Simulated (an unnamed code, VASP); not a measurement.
Two plane-wave programs on Na2Sb

INCAR

```
SYSTEM = Na2Sb
  ALGO = Normal
  EDIFF = 1E-7
  EDIFFG = -0.04
  ENCUT = 970
  GGA = PE
  GGA_COMPAT = .False.
  IBRION = 2
  ISIF = 3
  ISMEAR = 0
  LASPH = .True.
  LCHARG = .False.
  LREAL = .False.
  LWAVE = .False.
  NELM = 120
  NELMIN = 4
  NSW = 90
  PREC = Accurate
  SIGMA = 0.1
```

Contents of KPOINTS:

```
k-points
0
Gamma
  4 4 4
  0 0 0
```

Contents of POSCAR:

```
Na2Sb
1.0
    0.0000000000      3.4106935700      3.4106935700
    3.4106935700      0.0000000000      3.4106935700
    3.4106935700      3.4106935700      0.0000000000
Na Sb
2 1
Direct
    0.2500000000      0.2500000000      0.2500000000
    0.7500000000      0.7500000000      0.7500000000
    0.5000000000      0.5000000000      0.5000000000
```

Input for the unnamed code:

```yaml
crystal:
  lattice:
    - [0.0, 3.41069357, 3.41069357]
    - [3.41069357, 0.0, 3.41069357]
    - [3.41069357, 3.41069357, 0.0]
  atoms:
    - { symbol: Na, position: [0.25, 0.25, 0.25] }
    - { symbol: Na, position: [0.75, 0.75, 0.75] }
    - { symbol: Sb, position: [0.5, 0.5, 0.5] }
basis:
  ecutwfc: 420
kpoints:
  mp_grid: { grid: [4, 4, 4] }
hamiltonian:
  xc: pbe
scf:
  occupations: { method: gaussian, width: 0.1 }
  lower_state_search: "off"
output:
  forces: true
  stress: true
  eigenvalues: true
relax:
  adjacent_minimum: "off"
  f_tol: 0.04
  max_steps: 70
  cell: { stress_tol: 0.4 }
```

Alike in both runs: task relaxation of cell and atoms; functional PBE; k mesh 4 × 4 × 4; occupations gaussian, width 0.1 eV; no spin polarisation.

|  | VASP | unnamed code |
| --- | --- | --- |
| version | VASP 6.6.1 | unnamed code |
| potentials or method | VASP PAW PBE potentials, release 64 (Na_sv, Sb_d_GW), cutoff 970 eV | scalar-relativistic, plane waves, PAW |
| valence electrons in the cell | 33 | 33 |

```tsv
	VASP	unnamed code	unnamed code less VASP
gap on the k mesh at the Fermi level, each at its own relaxed structure (eV)	none	none	-
relaxed volume (Å³/atom)	33.60	33.51	-0.093
relaxed length of the cell vector where the two differ most in proportion (Å)	5.224	5.219	-0.0048
```

A gap of «none» marks a metal or a gap that the smearing closes.

The k mesh is coarse, so the values compare programs but aren't converged. Spin-orbit coupling is off throughout. Noted on VASP's run: the volume moved by over 15 %.

How long it took:

- unnamed code: 3.2 s of wall time on 1 thread of an Intel Xeon 6975P-C (Granite Rapids), started by `dft run input.yaml --threads 1 --pin off --max-ram 2048MiB --backend cpu --events-out ev --progress --plain --runs-dir out`.

Each run was timed once on a host shared with other jobs, which can slow it. The unnamed code's time covers its whole relaxation, of 5 steps. The unnamed code was a development build. These times show the scale of the cost.
